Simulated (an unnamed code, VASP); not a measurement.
## TiAgHg2: VASP beside the unnamed code

```
Ti Ag Hg
1.0
     4.20461    0.00000    0.00000
     0.00000    4.20461    0.00000
     0.00000    0.00000    4.11343
Ti Ag Hg
1 1 2
Direct
  0.50000 0.50000 0.00000
  0.00000 0.00000 0.00000
  0.00000 0.50000 0.50000
  0.50000 0.00000 0.50000
```

Change from the starting cell: volume scaled by 1.04, crystal datasets.

Alike in both runs: task electric field gradients; functional PBEsol; k mesh 8 × 8 × 8; occupations fermi-dirac, width 0.03 eV; no spin polarisation.

```csv
,VASP,unnamed code
version,VASP 6.6.1,unnamed code
potentials or method,"VASP PAW PBE potentials, release 64 (Ti_sv, Ag, Hg), cutoff 520 eV","all-electron PAW with datasets made for the crystal, scalar-relativistic"
```

The unnamed code gave:

| Quantity | Value |
| --- | --- |
| pressure (GPa) | 2.3 |
| traceless stress, the component that is largest in VASP (GPa) | -1.10 |
| size of Vzz on the site where it differs most (V/Å²) | 139.9 |

Estimate VASP's values.

pressure (GPa): 2.7; traceless stress, the component that is largest in VASP (GPa): -1.18; size of Vzz on the site where it differs most (V/Å²): 162.7.

VASP's potentials were made for PBE, not for PBEsol. The unnamed code ran all-electron here, and VASP with PAW potentials.

Neither program's run includes spin-orbit coupling.

Time and hardware:

- unnamed code: 47 s of wall time on 1 thread of an Arm Neoverse V2, started by `dft run input.yaml --threads 1 --pin off --max-ram 4096MiB --backend cpu --events-out ev --progress --plain --runs-dir out`.

Each time is that of a single run on a host shared with other jobs, which can slow it. A run may also have computed things that aren't shown. The unnamed code was a development build.
